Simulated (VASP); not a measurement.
YbB2, 3 atoms in the cell. The structure is hexagonal, space group P6/mmm (No. 191). The conventional cell has a = 3.229 Å, b = 3.229 Å, c = 3.846 Å, α = 90.00°, β = 90.00°, γ = 120.00°. Within 3.5 Å of Yb (site symmetry 6/mmm) lie 12 B at 2.68 Å and 6 Yb at 3.23 Å. B (site symmetry -6m2) has 3 B at 1.86 Å within 2.5 Å. 

| Item | Value |
| --- | --- |
| Program | VASP 6.6.1 |
| Task | single point |
| Functional | PBE |
| Potentials or basis | VASP PAW PBE potentials, release 64 (Yb, B) |
| Cutoff | 520 eV |
| k mesh | 14 × 14 × 10 |
| Occupations | gaussian, width 0.05 eV |
| Spin | no spin polarisation |
| Dipole correction | no |
| k mesh for the DOS | 21 × 21 × 15 |
| Occupations for the DOS | tetrahedron |
| Further INCAR settings | ALGO = Normal; EDIFF = 1e-07; NBANDS = 22 |

Potentials or basis: VASP PAW PBE potentials, release 64 (Yb, B).

Run with:

```console
$ cat potpaw_PBE.64/Yb/POTCAR potpaw_PBE.64/B/POTCAR > POTCAR
$ cp INCAR.step1 INCAR
$ cp KPOINTS.step1 KPOINTS
$ mpirun -np 1 vasp_std > vasp.out
$ cp INCAR.step2 INCAR
$ cp KPOINTS.step2 KPOINTS
$ mpirun -np 1 vasp_std > vasp.out
```

Hardware: 1 thread of Intel(R) Xeon(R) Platinum 8488C (Sapphire Rapids), with other jobs on the host.

Task: How long does it take, and how much memory?

Result: Run time: 6 min on 1 thread of Intel(R) Xeon(R) Platinum 8488C (Sapphire Rapids) (shared host), peak memory 0.42 GiB. Counts: k points 384.
